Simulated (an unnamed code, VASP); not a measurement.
# One calculation of GeAs5, two programs

Contents of INCAR:

```
ALGO     = Fast           # electronic algorithm
EDIFF    = 1E-6           # SCF threshold, eV
ENCUT    = 520            # plane-wave cutoff, eV
GGA      = PE             # functional
ISIF     = 2              # what is computed and relaxed
ISMEAR   = 0              # smearing method
LASPH    = True           # aspherical terms in the spheres
LCHARG   = True           # write CHGCAR
LELF     = True           # ELF
LREAL    = False          # projectors in reciprocal space
LVHAR    = True         
LWAVE    = False          # write WAVECAR
NBANDS   = 28             # bands
NELM     = 80             # most SCF steps
PREC     = Accurate       # precision mode
SIGMA    = 0.1            # smearing width, eV
```

The input KPOINTS:

```
k-points
0
Gamma
  6 6 2
```

The input POSCAR:

```
GeAs5
1.0
    4.1750953200      0.0000000000      0.0000000000
   -2.0875476600      3.6157386100      0.0000000000
    0.0000000000      0.0000000000     10.6506794300
Ge As
1 5
Direct
    0.0000000000      0.0000000000      0.0000000000
    0.0000000000      0.0000000000      0.5000000000
    0.3333333300      0.6666666700      0.0000000000
    0.6666666700      0.3333333300      0.0000000000
    0.0000000000      0.0000000000      0.7259130300
    0.0000000000      0.0000000000      0.2740869700
```

Input for the unnamed code:

```yaml
crystal:
  lattice:
    - [4.17509532, 0.0, 0.0]
    - [-2.08754766, 3.61573861, 0.0]
    - [0.0, 0.0, 10.65067943]
  atoms:
    - { symbol: Ge, position: [0.0, 0.0, 0.0] }
    - { symbol: As, position: [0.0, 0.0, 0.5] }
    - { symbol: As, position: [0.33333333, 0.66666667, 0.0] }
    - { symbol: As, position: [0.66666667, 0.33333333, 0.0] }
    - { symbol: As, position: [0.0, 0.0, 0.72591303] }
    - { symbol: As, position: [0.0, 0.0, 0.27408697] }
basis:
  ecutwfc: 420
kpoints:
  mp_grid: { grid: [6, 6, 2] }
hamiltonian:
  xc: pbe
scf:
  occupations: { method: gaussian, width: 0.1 }
  lower_state_search: "off"
output:
  forces: true
  stress: true
  eigenvalues: true
```

Alike in both runs: task single point; functional PBE; k mesh 6 × 6 × 2; occupations gaussian, width 0.1 eV; no spin polarisation.

|  | VASP | unnamed code |
| --- | --- | --- |
| version | VASP 6.6.1 | unnamed code |
| potentials or method | VASP PAW PBE potentials, release 64 (Ge_d, As) | scalar-relativistic, plane waves, PAW |
| plane-wave cutoff (eV) | 520 | 420 |
| valence electrons in the cell | 39 | 89 |

The unnamed code gave:

```
gap on the k mesh at the Fermi level (eV)                     : none
pressure (GPa)                                                : 12.8
traceless stress, the component that is largest in VASP (GPa) : -22.18
rms of the force components (eV/Å)                            : 0.407
```

Task: Which values does VASP return?

Result: gap on the k mesh at the Fermi level (eV): none; pressure (GPa): 13.1; traceless stress, the component that is largest in VASP (GPa): -22.36; rms of the force components (eV/Å): 0.399.

Atom by atom the forces differ by 0.008 eV/Å (rms over components). A gap of «none» marks a metal or a gap that the smearing closes. VASP's potentials hold 39 valence electrons a cell and the unnamed code's 89, so a difference there can come from the potentials and not from the codes.

Run times:

|  | unnamed code | VASP |
| --- | --- | --- |
| wall time | 6.9 s | not given |
| run on | 1 thread | 1 core |
| processor | Intel Xeon 6975P-C (Granite Rapids) | virtual AMD Turin |
| launch command | `dft run input.yaml --threads 1 --pin off --max-ram 2560MiB --backend cpu --events-out ev --progress --plain --runs-dir out` | `mpirun -np 1 vasp_std > vasp.out` |

Each time is that of a single run on a host shared with other jobs, which can slow it. A time includes anything else that the run computed. The unnamed code was a development build. These times show the scale of the cost.
